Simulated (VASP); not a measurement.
Cd:

```
Cd
1.0
     2.97887    0.00000    0.00000
    -1.48944    2.57978    0.00000
     0.00000    0.00000    5.61765
Cd
2
Direct
  0.33333 0.66667 0.25000
  0.66667 0.33333 0.75000
```

- Program: VASP 6.6.1
- Task: relaxation of cell and atoms
- Functional: LDA
- Potentials or basis: VASP PAW LDA potentials, release 64 (Cd)
- Cutoff: 600 eV
- k mesh: 17 × 17 × 8
- Occupations: methfessel-paxton, width 0.1 eV
- Spin: no spin polarisation

At the start: pressure -4.0 GPa; volume 21.59 Å³/atom.

Q: Where does the relaxation end?

A: Over 5 steps the energy falls by 18.7 meV/atom and the volume is 20.18 Å³/atom (-6.5 %); space group P6_3/mmc (No. 194, to 0.1 Å) before and after.

Step by step:
```
step  energy change (eV)  largest force (eV/Å)  pressure (GPa)  volume (Å³)
   1              0.0000                0.0000           -3.96        43.17
   2             -0.0336                0.0000            1.13        39.92
   3             -0.0359                0.0000           -0.05        40.52
   4             -0.0371                0.0000            0.00        40.42
   5             -0.0373                0.0000            0.05        40.36
```

Final structure:
```
CELL_PARAMETERS angstrom
2.91893 0.00000 0.00000
-1.45946 2.52787 0.00000
0.00000 0.00000 5.46960
ATOMIC_POSITIONS crystal
Cd 0.33333 0.66667 0.25000
Cd 0.66667 0.33333 0.75000
```

Run time: the LDA cell relaxation behind this (2 atoms in its input) needed 5.1 min of wall time on one MPI rank of virtual AMD Turin. The command was `mpirun -np 1 vasp_std > vasp.out`. The host was shared with other jobs, which can slow a run.
